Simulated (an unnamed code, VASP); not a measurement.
**SnS2: VASP beside the unnamed code**

The input INCAR:

```
SYSTEM = SnS2
ALGO = Normal
DIPOL = 0.5 0.5 0.500
EDIFF = 1E-6
ENCUT = 400
GGA = PE
GGA_COMPAT = .FALSE.
IDIPOL = 3
ISIF = 2
ISMEAR = 0
IVDW = 12
LASPH = .TRUE.
LCHARG = .FALSE.
LDIPOL = .TRUE.
LREAL = .FALSE.
LWAVE = .FALSE.
NBANDS = 20
NELM = 120
NELMDL = -8
PREC = Accurate
SIGMA = 0.02
```

KPOINTS

```
k-points
0
G
  9 9 1
  0 0 0
```

The input POSCAR:

```
SnS2
1.0
    3.7380000000      0.0000000000      0.0000000000
   -1.8690000000      3.2372029593      0.0000000000
    0.0000000000      0.0000000000     31.9155374534
S Sn
2 1
Direct
    0.0000000000      0.0000000000      0.4571355553
    0.6666666667      0.3333333333      0.5428931586
    0.3333333333      0.6666666667      0.5000146772
```

Input for the unnamed code:

```yaml
crystal:
  lattice:
    - [3.738, 0.0, 0.0]
    - [-1.869, 3.2372029593, 0.0]
    - [0.0, 0.0, 31.9155374534]
  atoms:
    - { symbol: S, position: [0.0, 0.0, 0.4571355553] }
    - { symbol: Sn, position: [0.3333333333, 0.6666666667, 0.5000146772] }
    - { symbol: S, position: [0.6666666667, 0.3333333333, 0.5428931586] }
  periodic: [true, true, false]
basis:
  ecutwfc: 420
kpoints:
  mp_grid: { grid: [9, 9, 1] }
hamiltonian:
  xc: pbe
  dispersion: d3bj
scf:
  occupations: { method: gaussian, width: 0.02 }
output:
  forces: true
  stress: true
  eigenvalues: true
  write_density: true
  write_potential: true
  elf: true
  volumetric_format: npy
```

Alike in both runs: task single point; functional PBE; dispersion D3(BJ); k mesh 9 × 9 × 1; occupations gaussian, width 0.02 eV; no spin polarisation.

|  | VASP | unnamed code |
| --- | --- | --- |
| version | VASP 6.6.1 | unnamed code |
| potentials or method | VASP PAW PBE potentials, release 64 (S, Sn_d), cutoff 400 eV | scalar-relativistic, plane waves, PAW |
| valence electrons in the cell | 26 | 26 |

VASP gave:

| Property | Result |
| --- | --- |
| gap on the k mesh at the Fermi level (eV) | 1.84 |
| least direct gap on the mesh (eV) | 2.05 |
| rms of the force components (eV/Å) | 0.439 |

Q: Estimate the unnamed code's values.

A: gap on the k mesh at the Fermi level (eV): 1.84; least direct gap on the mesh (eV): 2.05; rms of the force components (eV/Å): 0.440.

The unnamed code's warnings: structure snapped to symmetry.

Cost of the runs:

- unnamed code: 6.1 s of wall time on 1 thread of an Intel Xeon Platinum 8488C (Sapphire Rapids), started by `dft run input.yaml --threads 1 --pin off --max-ram 3072MiB --backend cpu --events-out ev --progress --plain --runs-dir out`.

Each time is that of a single run on a shared host, so it is rough. A run may also have computed things that aren't shown. The unnamed code was a development build. These times show the scale of the cost.
